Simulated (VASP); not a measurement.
# KMgF3 (Pm-3m) in VASP: settings compared

KMgF3 is run at these levels: r2SCAN, PBE; tasks: single point, relaxation of cell and atoms.

All numbers are computed with VASP 6.6.1; they aren't measurements. Logs are shortened: lines on timing, memory, paths and dates and some standing lists are left out, and cuts for length are marked.

## (1) The cell of the first run

The structure is cubic, space group Pm-3m (No. 221). The conventional cell has a = 3.980 Å, b = 3.980 Å, c = 3.980 Å, α = 90.00°, β = 90.00°, γ = 90.00°. Within 3.7 Å of K (site symmetry m-3m) lie 12 F at 2.81 Å and 8 Mg at 3.45 Å. Mg (site symmetry m-3m) has 6 F at 1.99 Å within 2.6 Å. F (site symmetry 4/mmm) has 2 Mg at 1.99 Å within 2.6 Å.

## (2) Single point, r2SCAN

POSCAR

```
KMgF3
1.0
    3.9802355502      0.0000000000      0.0000000000
    0.0000000000      3.9802355502      0.0000000000
    0.0000000000      0.0000000000      3.9802355502
K Mg F
1 1 3
Direct
    0.5000000000      0.5000000000      0.5000000000
    0.0000000000      0.0000000000      0.0000000000
    0.5000000000      0.0000000000      0.0000000000
    0.0000000000      0.5000000000      0.0000000000
    0.0000000000      0.0000000000      0.5000000000
```

INCAR.step1

```
SYSTEM = KMgF3
ALGO = Normal ; EDIFF = 1E-4
ENCUT = 520 ; GGA = PE
ISMEAR = 0 ; LASPH = .TRUE.
LCHARG = .FALSE. ; LREAL = .FALSE.
LWAVE = .TRUE. ; NBANDS = 24
NELM = 100 ; PREC = Accurate
SIGMA = 0.01
```

INCAR.step2

```
SYSTEM = KMgF3
ALGO = Normal ; EDIFF = 1E-6
ENCUT = 520 ; ISIF = 2
ISMEAR = 0 ; ISTART = 1
LASPH = .TRUE. ; LCHARG = .TRUE.
LELF = .TRUE. ; LMIXTAU = .TRUE.
LREAL = .FALSE. ; LVHAR = .TRUE.
LWAVE = .FALSE. ; METAGGA = R2SCAN
NBANDS = 24 ; NELM = 100
PREC = Accurate ; SIGMA = 0.01
```

KPOINTS

```
k-points
0
G
  6 6 6
  0 0 0
```

Potentials or basis: VASP PAW PBE potentials, release 64 (K_sv, Mg, F).

The run is started by

```bash
$ cat potpaw_PBE.64/K_sv/POTCAR potpaw_PBE.64/Mg/POTCAR potpaw_PBE.64/F/POTCAR > POTCAR
$ cp INCAR.step1 INCAR
$ mpirun -np 1 vasp_std > vasp.out
$ cp INCAR.step2 INCAR
$ mpirun -np 1 vasp_std > vasp.out
```

OUTCAR:

```text
SYSTEM = KMgF3
   EDIFF = 1E-6
   ENCUT = 520
   ISIF = 2
   ISMEAR = 0
   ISTART = 1
   LASPH = .TRUE.
   LREAL = .FALSE.
   METAGGA = R2SCAN
   NELM = 100
   PREC = Accurate

 ion  position               nearest neighbor table
   1  0.500  0.500  0.500-   3 2.81   4 2.81   5 2.81   3 2.81   4 2.81   3 2.81   5 2.81   3 2.81
                             4 2.81   5 2.81   4 2.81   5 2.81   2 3.45   2 3.45   2 3.45   2 3.45
   2  0.000  0.000  0.000-   3 1.99   4 1.99   5 1.99   5 1.99   4 1.99   3 1.99   1 3.45   1 3.45
                             1 3.45   1 3.45   1 3.45   1 3.45   1 3.45   1 3.45
   3  0.500  0.000  0.000-   2 1.99   2 1.99   1 2.81   1 2.81   1 2.81   1 2.81
   4  0.000  0.500  0.000-   2 1.99   2 1.99   1 2.81   1 2.81   1 2.81   1 2.81
   5  0.000  0.000  0.500-   2 1.99   2 1.99   1 2.81   1 2.81   1 2.81   1 2.81

  LATTYP: Found a simple cubic cell.
 ALAT       =     3.9802355502

  Lattice vectors:

 A1 = (   3.9802355502,   0.0000000000,   0.0000000000)
 A2 = (   0.0000000000,   3.9802355502,   0.0000000000)
 A3 = (   0.0000000000,   0.0000000000,   3.9802355502)

Analysis of symmetry for initial positions (statically):
=====================================================================
 Subroutine PRICEL returns:
 Original cell was already a primitive cell.

 Routine SETGRP: Setting up the symmetry group for a
 simple cubic supercell.

 Subroutine GETGRP returns: Found 48 space group operations
 (whereof 48 operations were pure point group operations)
 out of a pool of 48 trial point group operations.

The static configuration has the point symmetry O_h .

Analysis of symmetry for dynamics (positions and initial velocities):
=====================================================================
 Subroutine PRICEL returns:
 Original cell was already a primitive cell.

 Routine SETGRP: Setting up the symmetry group for a
 simple cubic supercell.

 Subroutine GETGRP returns: Found 48 space group operations
 (whereof 48 operations were pure point group operations)
 out of a pool of 48 trial point group operations.

The dynamic configuration has the point symmetry O_h .

 Subroutine INISYM returns: Found 48 space group operations
 (whereof 48 operations are pure point group operations),
 and found     1 'primitive' translations

----------------------------------------------------------------------------------------

                                     Primitive cell

[... 92 lines left out ...]
   LREAL  =      F    real-space projection
   EDIFFG = 0.1E-04   stopping-criterion for IOM
   NSW    =      0    number of steps for IOM
   IBRION =     -1    ionic relax: 0-MD 1-quasi-New 2-CG
   NFREE  =      0    steps in history (QN), initial steepest desc. (CG)
   ISIF   =      2    stress and relaxation
   ISYM   =      2    0-nonsym 1-usesym 2-fastsym
   POTIM  = 0.5000    time-step for ionic-motion
   TEBEG  =    0.0;   TEEND  =   0.0 temperature during run
   PSTRESS=    0.0 pullay stress
   NELECT =      32.0000    total number of electrons
   NUPDOWN=      -1.0000    fix difference up-down
   EMIN   =  10.00;   EMAX   =-10.00  energy-range for DOS
   EFERMI =   0.00;   METHOD = LEGACY
   ISMEAR =     0;   SIGMA  =   0.01  broadening in eV -4-tet -1-fermi 0-gaus
   EFERMI_NEDOS =   21; number of points for ismear=-14 and -15
   IALGO  =     38    algorithm
   IMIX   =      4    mixing-type and parameters
     AMIX     =   0.40;   BMIX     =  1.00
     AMIX_MAG =   1.60;   BMIX_MAG =  1.00
  volume/ion in A,a.u.               =      12.61        85.10
  Fermi-wavevector in a.u.,A,eV,Ry     =   1.305818  2.467639 23.200126  1.705161
  Thomas-Fermi vector in A             =   2.436662
   LORBIT       =      0    0 simple, 1 ext, 2 COOP (PROOUT), +10 PAW based schemes
   METAGGA = R2SCAN    functional components
   LHFCALC =     F    Hartree Fock is set to
   AEXX    =    0.0000 exact exchange contribution
   IVDW    =     0    specifies the selected vdW correction
   LEPSILON=     F    determine dielectric tensor
   LRPA    =     F    only Hartree local field effects (RPA)
 non-spin polarized calculation
 Gauss-broadening in eV      SIGMA  =   0.01
  energy-cutoff  :      520.00
  volume of cell :       63.06
 maximum number of plane-waves:      1743
 NGX is ok and might be reduce to    30

 number of electron      31.9999959 magnetization

 Free energy of the ion-electron system (eV)
  ---------------------------------------------------
  ext. energy  EPLUGINS =         0.00000000
  ---------------------------------------------------
  free energy    TOTEN  =       -37.41569407 eV

  energy without entropy =      -37.41569407  energy(sigma->0) =      -37.41569407

 E-fermi :  -2.0466     XC(G=0): -10.2272

 val. band max:       -2.1954257390   @ k =   0.5000   0.5000   0.5000
 cond. band min:       6.0863293269   @ k =   0.0000   0.0000   0.0000
 fundamental gap:      8.2817550659
 Fermi energy:        -2.0465611187

 k-point     1 :       0.0000    0.0000    0.0000
  band No.  band energies     occupation
      1     -28.7861      2.00000
      2     -23.4472      2.00000
      3     -22.8114      2.00000
      4     -22.8114      2.00000
      5     -11.5135      2.00000
      6     -11.5135      2.00000
[... 529 lines left out ...]
     23      14.0705      0.00000
     24      14.0705      0.00000

------------------------ aborting loop because EDIFF is reached ----------------------------------------

  FORCE on cell =-STRESS in cart. coord.  units (eV):
  Direction    XX          YY          ZZ          XY          YZ          ZX
  --------------------------------------------------------------------------------------
  -------------------------------------------------------------------------------------
  Total       -0.2310269     -0.2310269     -0.2310269     -0.0000000      0.0000000     -0.0000000
  in kB       -5.8701172     -5.8701172     -5.8701172     -0.0000000      0.0000000     -0.0000000
  external PRESSURE =      -5.8701172 kB  Pullay stress =       0.0000000 kB

 VOLUME and BASIS-vectors are now :
 -----------------------------------------------------------------------------
  energy-cutoff  :      520.00
  volume of cell :       63.06
      direct lattice vectors                 reciprocal lattice vectors
     3.980235550  0.000000000  0.000000000     0.251241412  0.000000000  0.000000000
     0.000000000  3.980235550  0.000000000     0.000000000  0.251241412  0.000000000
     0.000000000  0.000000000  3.980235550     0.000000000  0.000000000  0.251241412

 POSITION                                       TOTAL-FORCE (eV/Angst)
 -----------------------------------------------------------------------------------
      1.99012      1.99012      1.99012         0.000000      0.000000      0.000000
      0.00000      0.00000      0.00000         0.000000      0.000000      0.000000
      1.99012      0.00000      0.00000         0.000000      0.000000      0.000000
      0.00000      1.99012      0.00000         0.000000      0.000000      0.000000
      0.00000      0.00000      1.99012         0.000000      0.000000      0.000000
 -----------------------------------------------------------------------------------
    total drift:                                0.000000     -0.000000      0.000000

  FREE ENERGIE OF THE ION-ELECTRON SYSTEM (eV)
  ---------------------------------------------------
  free  energy   TOTEN  =       -37.4156940686 eV

  energy  without entropy=      -37.4156940686  energy(sigma->0) =      -37.41569407
```

OSZICAR.step1:

```text
N       E                     dE             d eps       ncg     rms          rms(c)
DAV:   1     0.217413839405E+03    0.21741E+03   -0.17454E+04  1000   0.128E+03
DAV:   2    -0.148691524538E+02   -0.23228E+03   -0.22590E+03  1224   0.340E+02
DAV:   3    -0.260814128115E+02   -0.11212E+02   -0.11153E+02  1352   0.692E+01
DAV:   4    -0.266144040249E+02   -0.53299E+00   -0.53293E+00  1296   0.902E+00
DAV:   5    -0.266169983339E+02   -0.25943E-02   -0.25943E-02  1280   0.718E-01    0.902E+00
DAV:   6    -0.244049580087E+02    0.22120E+01   -0.71486E+00  1136   0.191E+01    0.406E+00
DAV:   7    -0.244081457156E+02   -0.31877E-02   -0.32472E-01  1112   0.296E+00    0.240E+00
DAV:   8    -0.244085792005E+02   -0.43348E-03   -0.74426E-02  1176   0.244E+00    0.333E-01
DAV:   9    -0.244077997941E+02    0.77941E-03   -0.17346E-02  1192   0.908E-01    0.152E-01
DAV:  10    -0.244080713663E+02   -0.27157E-03   -0.10498E-03  1152   0.215E-01    0.897E-02
DAV:  11    -0.244080742395E+02   -0.28733E-05   -0.39503E-05   840   0.556E-02
   1 F= -.24408074E+02 E0= -.24408074E+02  d E =-.113375E-26
```

It took 1.8 min on 1 thread of Intel Xeon Platinum 8259CL at 2.50GHz (Skylake/Cascade Lake), shared host; peak memory 0.18 GiB.

What came out:

* Free energy: -37.4157 eV
* Pressure: -0.6 GPa
* Band gap on the k mesh: 8.28 eV (least direct gap 8.60 eV)

Caveat: the PAW data sets were made with another functional, which shifts forces and pressure a little. r2SCAN opens gaps a little over a GGA but as a rule still falls short of measured ones.

## (3) Relaxation of cell and atoms, PBE

This run uses another cell than the first one, of 12.67 Å³/atom.

INCAR

```
PREC     = Accurate       # precision mode
ENCUT    = 600            # plane-wave cutoff, eV
EDIFF    = 1E-7           # SCF threshold, eV
ISMEAR   = -1             # smearing method
SIGMA    = 0.02           # smearing width, eV
LREAL    = False          # projectors in reciprocal space
LASPH    = True           # aspherical terms in the spheres
NELM     = 60             # most SCF steps
ALGO     = Normal         # electronic algorithm
ISIF     = 3              # what is computed and relaxed
LWAVE    = False          # write WAVECAR
LCHARG   = False          # write CHGCAR
GGA      = PE             # functional
IBRION   = 2              # ionic algorithm
NSW      = 80             # ionic steps
EDIFFG   = -0.005         # ionic threshold
```

KPOINTS

```
regular mesh
0
Gamma
  6 6 6
```

Changes to POSCAR since step 2:

```diff
@@ -2,5 +2,5 @@
 1.0
-    3.9802355502      0.0000000000      0.0000000000
-    0.0000000000      3.9802355502      0.0000000000
-    0.0000000000      0.0000000000      3.9802355502
+    3.9859000000      0.0000000000      0.0000000000
+    0.0000000000      3.9859000000      0.0000000000
+    0.0000000000      0.0000000000      3.9859000000
 K Mg F
```

Potentials or basis: VASP PAW PBE potentials, release 64 (K_sv, Mg, F).

The run is started by

```bash
$ cat potpaw_PBE.64/K_sv/POTCAR potpaw_PBE.64/Mg/POTCAR potpaw_PBE.64/F/POTCAR > POTCAR
$ mpirun -np 1 vasp_std > vasp.out
```

OUTCAR:

```text
PREC = Accurate
   ENCUT = 600
   EDIFF = 1E-7
   ISMEAR = -1
   LREAL = False
   LASPH = True
   NELM = 60
   ISIF = 3
   GGA = PE
   IBRION = 2
   NSW = 80
   EDIFFG = -0.005

 ion  position               nearest neighbor table
   1  0.500  0.500  0.500-   3 2.82   4 2.82   5 2.82   3 2.82   4 2.82   3 2.82   5 2.82   3 2.82
                             4 2.82   5 2.82   4 2.82   5 2.82   2 3.45   2 3.45   2 3.45   2 3.45
   2  0.000  0.000  0.000-   3 1.99   4 1.99   5 1.99   5 1.99   4 1.99   3 1.99   1 3.45   1 3.45
                             1 3.45   1 3.45   1 3.45   1 3.45   1 3.45   1 3.45
   3  0.500  0.000  0.000-   2 1.99   2 1.99   1 2.82   1 2.82   1 2.82   1 2.82
   4  0.000  0.500  0.000-   2 1.99   2 1.99   1 2.82   1 2.82   1 2.82   1 2.82
   5  0.000  0.000  0.500-   2 1.99   2 1.99   1 2.82   1 2.82   1 2.82   1 2.82

  LATTYP: Found a simple cubic cell.
 ALAT       =     3.9859000000

  Lattice vectors:

 A1 = (   3.9859000000,   0.0000000000,   0.0000000000)
 A2 = (   0.0000000000,   3.9859000000,   0.0000000000)
 A3 = (   0.0000000000,   0.0000000000,   3.9859000000)

Analysis of symmetry for initial positions (statically):
=====================================================================
 Subroutine PRICEL returns:
 Original cell was already a primitive cell.

 Routine SETGRP: Setting up the symmetry group for a
 simple cubic supercell.

 Subroutine GETGRP returns: Found 48 space group operations
 (whereof 48 operations were pure point group operations)
 out of a pool of 48 trial point group operations.

The static configuration has the point symmetry O_h .

Analysis of symmetry for dynamics (positions and initial velocities):
=====================================================================
 Subroutine PRICEL returns:
 Original cell was already a primitive cell.

 Routine SETGRP: Setting up the symmetry group for a
 simple cubic supercell.

 Subroutine GETGRP returns: Found 48 space group operations
 (whereof 48 operations were pure point group operations)
 out of a pool of 48 trial point group operations.

[... 111 lines left out ...]
   PSTRESS=    0.0 pullay stress
   NELECT =      32.0000    total number of electrons
   NUPDOWN=      -1.0000    fix difference up-down
   EMIN   =  10.00;   EMAX   =-10.00  energy-range for DOS
   EFERMI =   0.00;   METHOD = LEGACY
   ISMEAR =    -1;   SIGMA  =   0.02  broadening in eV -4-tet -1-fermi 0-gaus
   EFERMI_NEDOS =   21; number of points for ismear=-14 and -15
   IALGO  =     38    algorithm
   IMIX   =      4    mixing-type and parameters
     AMIX     =   0.40;   BMIX     =  1.00
     AMIX_MAG =   1.60;   BMIX_MAG =  1.00
  volume/ion in A,a.u.               =      12.67        85.47
  Fermi-wavevector in a.u.,A,eV,Ry     =   1.303962  2.464132 23.134232  1.700318
  Thomas-Fermi vector in A             =   2.434930
   LORBIT       =      0    0 simple, 1 ext, 2 COOP (PROOUT), +10 PAW based schemes
   GGA     = PE    functional components
   LHFCALC =     F    Hartree Fock is set to
   AEXX    =    0.0000 exact exchange contribution
   IVDW    =     0    specifies the selected vdW correction
   LEPSILON=     F    determine dielectric tensor
   LRPA    =     F    only Hartree local field effects (RPA)
 conjugate gradient relaxation of ions
 non-spin polarized calculation
  energy-cutoff  :      600.00
  volume of cell :       63.33
 maximum number of plane-waves:      2176
 NGX is ok and might be reduce to    32

--------------------------------------- Ionic step        1  -------------------------------------------

 number of electron      32.0000010 magnetization

 Free energy of the ion-electron system (eV)
  ---------------------------------------------------
  ext. energy  EPLUGINS =         0.00000000
  ---------------------------------------------------
  free energy    TOTEN  =       -24.42216174 eV

  energy without entropy =      -24.42216174  energy(sigma->0) =      -24.42216174

------------------------ aborting loop because EDIFF is reached ----------------------------------------

  FORCE on cell =-STRESS in cart. coord.  units (eV):
  Direction    XX          YY          ZZ          XY          YZ          ZX
  --------------------------------------------------------------------------------------
  -------------------------------------------------------------------------------------
  Total        1.2799743      1.2799743      1.2799743     -0.0000000     -0.0000000      0.0000000
  in kB       32.3841606     32.3841606     32.3841606     -0.0000000     -0.0000000      0.0000000
  external PRESSURE =      32.3841606 kB  Pullay stress =       0.0000000 kB
[... 65 lines left out ...]
--------------------------------------- Ionic step        3  -------------------------------------------

 number of electron      32.0000042 magnetization

 Free energy of the ion-electron system (eV)
  ---------------------------------------------------
  ext. energy  EPLUGINS =         0.00000000
  ---------------------------------------------------
  free energy    TOTEN  =       -24.44974128 eV

  energy without entropy =      -24.44974128  energy(sigma->0) =      -24.44974128

 E-fermi :  -1.3744     XC(G=0):  -9.4672

 val. band max:       -1.8197374987   @ k =   0.5000   0.5000   0.5000
 cond. band min:       5.1607774757   @ k =   0.0000   0.0000   0.0000
 fundamental gap:      6.9805149744
 Fermi energy:        -1.3743632307

 k-point     1 :       0.0000    0.0000    0.0000
  band No.  band energies     occupation
      1     -27.5632      2.00000
      2     -21.8255      2.00000
      3     -21.2278      2.00000
      4     -21.2278      2.00000
      5     -11.0497      2.00000
      6     -11.0497      2.00000
[... 481 lines left out ...]
  FREE ENERGIE OF THE ION-ELECTRON SYSTEM (eV)
  ---------------------------------------------------
  free  energy   TOTEN  =       -24.4497412798 eV

  energy  without entropy=      -24.4497412798  energy(sigma->0) =      -24.44974128

 reached required accuracy - stopping structural energy minimisation
```

It took 55 s on 1 thread of Intel Xeon Platinum 8259CL at 2.50GHz (Skylake/Cascade Lake), shared host; peak memory 0.19 GiB.

Results:

| Quantity | Value |
| --- | --- |
| Free energy | -24.4497 eV |
| Relaxed volume | 13.24 Å³/atom |
| Relaxed cell | a = 4.045 Å, b = 4.045 Å, c = 4.045 Å, α = 90.00°, β = 90.00°, γ = 90.00° |
| Space group after relaxing (to 0.1 Å) | Pm-3m (No. 221) |
| Energy gained by relaxing | 5.5 meV/atom |
| Ionic steps | 3 |
| Pressure after relaxing | 0.0 GPa |
| Band gap on the k mesh | 6.98 eV (least direct gap 7.30 eV) |

Step by step:
| step | energy change (eV) | largest force (eV/Å) | pressure (GPa) | volume (Å³) |
| --- | --- | --- | --- | --- |
| 1 | 0.0000 | 0.0000 | 3.24 | 63.33 |
| 2 | -0.0269 | 0.0000 | 0.48 | 65.70 |
| 3 | -0.0276 | 0.0000 | -0.01 | 66.18 |

Final structure:
```cif
data_structure
_symmetry_space_group_name_H-M 'P 1'
_symmetry_Int_Tables_number 1
_cell_length_a 4.0448
_cell_length_b 4.0448
_cell_length_c 4.0448
_cell_angle_alpha 90.000
_cell_angle_beta 90.000
_cell_angle_gamma 90.000
_cell_volume 66.18
loop_
_atom_site_label
_atom_site_type_symbol
_atom_site_fract_x
_atom_site_fract_y
_atom_site_fract_z
_atom_site_occupancy
K1 K 0.50000 0.50000 0.50000 1
Mg1 Mg 0.00000 0.00000 0.00000 1
F1 F 0.50000 0.00000 0.00000 1
F2 F 0.00000 0.50000 0.00000 1
F3 F 0.00000 0.00000 0.50000 1
```

A k mesh can miss the band edges. PBE usually gives volumes a little too large and moduli too small.
